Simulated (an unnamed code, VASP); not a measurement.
# Two plane-wave programs on Al2Ru

```xyz
6
Lattice="0.0529 3.9973 4.2902 2.4116 0.0229 4.2977 2.3629 3.9769 0.0469" Properties=species:S:1:pos:R:3 pbc="T T T"
Al    1.2351    0.7077    2.2165
Al    1.0491    3.2640    2.2068
Al    2.3461    1.3914    4.3323
Al    2.5607    6.6658    4.1102
Ru    3.6453    6.0152    6.4196
Ru    2.3040    3.9706    4.2330
```

Alike in both runs: task single point; functional r2SCAN; k mesh 6 × 6 × 6; occupations gaussian, width 0.01 eV; no spin polarisation.

|  | VASP | unnamed code |
| --- | --- | --- |
| version | VASP 6.6.1 | unnamed code |
| potentials or method | VASP PAW PBE potentials, release 64 (Al, Ru_pv) | scalar-relativistic, plane waves, PAW |
| plane-wave cutoff (eV) | 520 | 500 |
| valence electrons in the cell | 40 | 44 |

|  | VASP | unnamed code | unnamed code less VASP |
| --- | --- | --- | --- |
| pressure (GPa) | 11.7 | 11.8 | +0.05 |
| traceless stress, the component that is largest in VASP (GPa) | 11.12 | 11.08 | -0.037 |
| rms of the force components (eV/Å) | 2.298 | 2.295 | -0.0031 |

VASP's potentials were made for PBE, not for r2SCAN. Atom by atom the forces differ by 0.009 eV/Å (rms over components). VASP's potentials hold 40 valence electrons a cell and the unnamed code's 44, so a difference there can come from the potentials and not from the codes.

How long it took:

|  | VASP | unnamed code |
| --- | --- | --- |
| wall time | not given | 56 s |
| run on | 1 core | 1 thread |
| processor | Intel Xeon 6975P-C (Granite Rapids) | Arm Neoverse V2 |
| launch command | `mpirun -np 1 vasp_std > vasp.out` | `dft run input.yaml --threads 1 --pin off --max-ram 2560MiB --backend cpu --events-out ev --progress --plain --runs-dir out` |

Each time is that of a single run on a host shared with other jobs, which can slow it. A time includes anything else that the run computed. The unnamed code was a development build.
